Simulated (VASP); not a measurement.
Write the native input for VASP 6.6.1 that does the following.

```yaml
Task: single point
Functional: PBEsol
Potentials_or_basis: VASP PAW PBE potentials, release 64 (Cs_sv, Cl)
Cutoff: 500 eV
k_mesh: 4 × 4 × 4
Occupations: gaussian, width 0.1 eV
Spin: no spin polarisation
Dipole_correction: no
Further_INCAR_settings: ALGO = Normal; EDIFF = 1e-06; NBANDS = 15
```

The structure of CsCl lies in POSCAR:

```
CsCl
1.0
    0.0000000000      3.4705239852      3.4705239852
    3.4705239852      0.0000000000      3.4705239852
    3.4705239852      3.4705239852      0.0000000000
Cs Cl
1 1
Direct
    0.0000000000      0.0000000000      0.0000000000
    0.5000000000      0.5000000000      0.5000000000
```

This cell differs from its parent crystal: Rb replaced by Cs, lengths x 1.045, strained.

One way to write it, as run:

INCAR

```
SYSTEM = CsCl
PREC     = Accurate       ! precision mode
ENCUT    = 500            ! plane-wave cutoff, eV
EDIFF    = 1E-6           ! SCF threshold, eV
ISMEAR   = 0              ! smearing method
SIGMA    = 0.1            ! smearing width, eV
LREAL    = .False.        ! projectors in reciprocal space
LASPH    = .True.         ! aspherical terms in the spheres
NELM     = 120            ! most SCF steps
ALGO     = Normal         ! electronic algorithm
ISIF     = 2              ! what is computed and relaxed
LWAVE    = .False.        ! write WAVECAR
LCHARG   = .False.        ! write CHGCAR
GGA      = PS             ! functional
NBANDS   = 15             ! bands
GGA_COMPAT= .False.
```

KPOINTS

```
Automatic mesh
0
Gamma
  4 4 4
  0 0 0
```

Potentials or basis: VASP PAW PBE potentials, release 64 (Cs_sv, Cl).

Run with:

```console
$ cat potpaw_PBE.64/Cs_sv/POTCAR potpaw_PBE.64/Cl/POTCAR > POTCAR
$ mpirun -np 1 vasp_std > vasp.out
```

Results of the run:

- Pressure: -0.2 GPa
- Band gap on the k mesh: 4.85 eV (least direct gap 4.88 eV)

Caveat: the cell differs from its parent crystal (Rb replaced by Cs, lengths x 1.045, strained); the PAW data sets were made with another functional, which shifts forces and pressure a little; spin-orbit coupling is left out, which moves the levels of the heavy elements.

Wall time 23 s on 1 thread of Intel Xeon 8259CL, on a shared host, peak memory 0.2 GiB.
